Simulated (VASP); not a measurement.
Write the native input for VASP 6.6.1 that does the following.

* Task: single point
* Functional: PBE
* Potentials or basis: VASP PAW PBE potentials, release 64 (Cs_sv, Cl)
* Cutoff: 500 eV
* k mesh: 1 × 1 × 1
* Occupations: methfessel-paxton, width 0.0680285 eV
* Spin: collinear spin, ferromagnetic start
* Starting moments: [-3.0, 0.0] μB
* Dipole correction: no
* Further INCAR settings: ALGO = Normal; EDIFF = 1e-06; NBANDS = 19

The structure of CsCl lies in POSCAR:

```
CsCl
1.0
    0.0000000000      3.5065508129      3.5065508129
    3.5065508129      0.0000000000      3.5065508129
    3.5065508129      3.5065508129      0.0000000000
Cs Cl
1 1
Direct
    0.0000000000      0.0000000000      0.0000000000
    0.5000000000      0.5000000000      0.5000000000
```

One way to write it, as run:

INCAR

```
SYSTEM = CsCl
PREC = Accurate ; ENCUT = 500
EDIFF = 1E-6 ; ISMEAR = 1
SIGMA = 0.06802846561497 ; LREAL = .FALSE.
LASPH = .TRUE. ; NELM = 200
ALGO = Normal ; ISIF = 2
LWAVE = .FALSE. ; LCHARG = .TRUE.
ISPIN = 2 ; MAGMOM = -3 0
LORBIT = 11 ; GGA = PE
LELF = .TRUE. ; LVHAR = .TRUE.
NBANDS = 19 ; GGA_COMPAT = .FALSE.
```

KPOINTS

```
Automatic mesh
0
G
  1 1 1
  0 0 0
```

Potentials or basis: VASP PAW PBE potentials, release 64 (Cs_sv, Cl).

Command:

```bash
$ cat potpaw_PBE.64/Cs_sv/POTCAR potpaw_PBE.64/Cl/POTCAR > POTCAR
$ mpirun -np 1 vasp_gam > vasp.out
```

It gave:

The pressure is 8.0 GPa. The band gap on the k mesh is 4.20 eV, the net moment is -0.09 μB per cell and the site moments are Cs -0.00; Cl -0.06 μB. The valence electrons inside the program's atomic spheres are Cs 6.63; Cl 5.25.

Caveat: the k points lie up to 1.55 Å⁻¹ apart; spin-orbit coupling is left out, which moves the levels of the heavy elements.

Wall time 16 s on 1 thread of Intel(R) Xeon(R) 6975P-C (Granite Rapids), on a shared host, peak memory 0.23 GiB.
